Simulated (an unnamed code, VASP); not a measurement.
# One calculation of Sr, two programs

INCAR

```
SYSTEM = Sr
ALGO = Normal ; EDIFF = 1E-6
ENCUT = 520 ; GGA = PS
ISIF = 2 ; ISMEAR = -1
LASPH = .TRUE. ; LCHARG = .FALSE.
LREAL = .FALSE. ; LWAVE = .FALSE.
NBANDS = 22 ; NELM = 60
PREC = Accurate ; SIGMA = 0.1
```

The input KPOINTS:

```
k-points
0
G
  6 6 9
  0 0 0
```

Contents of POSCAR:

```
Sr
1.0
    6.8174207830      0.0000000000      0.0000000000
   -3.4087103915      5.9040595863      0.0000000000
    0.0000000000      0.0000000000      4.0667151915
Sr
3
Direct
    0.0000000000      1.0000000000      0.0000000000
    0.3333333333      0.6666666667      0.5000000000
    0.6666666667      0.3333333333      0.5000000000
```

Input for the unnamed code:

```yaml
crystal:
  lattice:
    - [6.817420783, 0.0, 0.0]
    - [-3.4087103915, 5.9040595863, 0.0]
    - [0.0, 0.0, 4.0667151915]
  atoms:
    - { symbol: Sr, position: [0.0, 1.0, 0.0] }
    - { symbol: Sr, position: [0.3333333333, 0.6666666667, 0.5] }
    - { symbol: Sr, position: [0.6666666667, 0.3333333333, 0.5] }
hamiltonian:
  xc: pbesol
  pseudopotentials:
    kind: paw
    paw:
      Sr: "pseudopotentials/Sr.paw"
basis:
  ecutwfc: 420
  fft_grid_basis: typed
kpoints:
  mp_grid: { grid: [6, 6, 9], shift: [0, 0, 0] }
magnetization:
  spin_polarized: false
scf:
  occupations: { method: fermi_dirac, width: 0.1 }
  lower_state_search: "off"
output:
  stress: true
```

Alike in both runs: task single point; functional PBEsol; k mesh 6 × 6 × 9; occupations fermi-dirac, width 0.1 eV; no spin polarisation.

|  | VASP | unnamed code |
| --- | --- | --- |
| version | VASP 6.6.1 | unnamed code |
| potentials or method | VASP PAW PBE potentials, release 64 (Sr_sv) | plane waves (420 eV) with PAW, scalar-relativistic |
| plane-wave cutoff (eV) | 520 | 420 |
| valence electrons in the cell | 30 | 30 |

```csv
,VASP,unnamed code,unnamed code less VASP
pressure (GPa),-0.4,-0.4,-0.01
```

VASP's potentials were made for PBE, not for PBEsol, and the unnamed code warns of the same on its side.
